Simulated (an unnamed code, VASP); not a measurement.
# One calculation of SrScZn4B2, two programs

```xyz
8
Lattice="3.2637 0.0000 0.0000 0.0000 3.2637 0.0000 0.0000 0.0000 13.5032" Properties=species:S:1:pos:R:3 pbc="T T T"
Sr    1.6319    1.6319    1.5536
Sc    1.6319    1.6319   11.0432
Zn    0.0000    0.0000   12.7562
Zn    0.0000    0.0000    3.9764
Zn    0.0000    0.0000    6.5547
Zn    0.0000    0.0000    9.2152
B     1.6319    1.6319    7.0098
B     1.6319    1.6319    8.6552
```

Alike in both runs: functional PBE; k mesh 12 × 12 × 4; occupations gaussian, width 0.1 eV; no spin polarisation.

The unnamed code relaxed the structure, and its values are those at the end. VASP's run is a single point on that final structure, the one shown.

|  | VASP | unnamed code |
| --- | --- | --- |
| version | VASP 6.6.1 | unnamed code |
| potentials or method | VASP PAW PBE potentials, release 64 (Sr_sv, Sc_sv, Zn, B) | scalar-relativistic, plane waves, PAW |
| plane-wave cutoff (eV) | 520 | 420 |
| valence electrons in the cell | 75 | 75 |

|  | VASP | unnamed code | unnamed code less VASP |
| --- | --- | --- | --- |
| gap on the k mesh at the Fermi level (eV) | none | none | - |
| pressure (GPa) | 0.2 | 0.0 | -0.21 |
| rms of the force components (eV/Å) | 0.007 | 0.003 | -0.0037 |

A gap of «none» marks a metal or a gap that the smearing closes. The functional is the same, so the differences come from potentials, cutoffs and numerics.

Run times:

|  | unnamed code | VASP |
| --- | --- | --- |
| wall time | 5.5 min | not given |
| run on | 1 thread | 1 core |
| processor | Arm Neoverse V2 | Intel Xeon 6975P-C (Granite Rapids) |
| launch command | `dft run input.yaml --threads 1 --pin off --max-ram 2560MiB --backend cpu --events-out ev --progress --plain --runs-dir out` | `mpirun -np 1 vasp_std > vasp.out` |

Each run was timed once on a host shared with other jobs, which can slow it. The unnamed code's time covers its whole relaxation, of 5 steps. The unnamed code was a development build. These times show the scale of the cost.
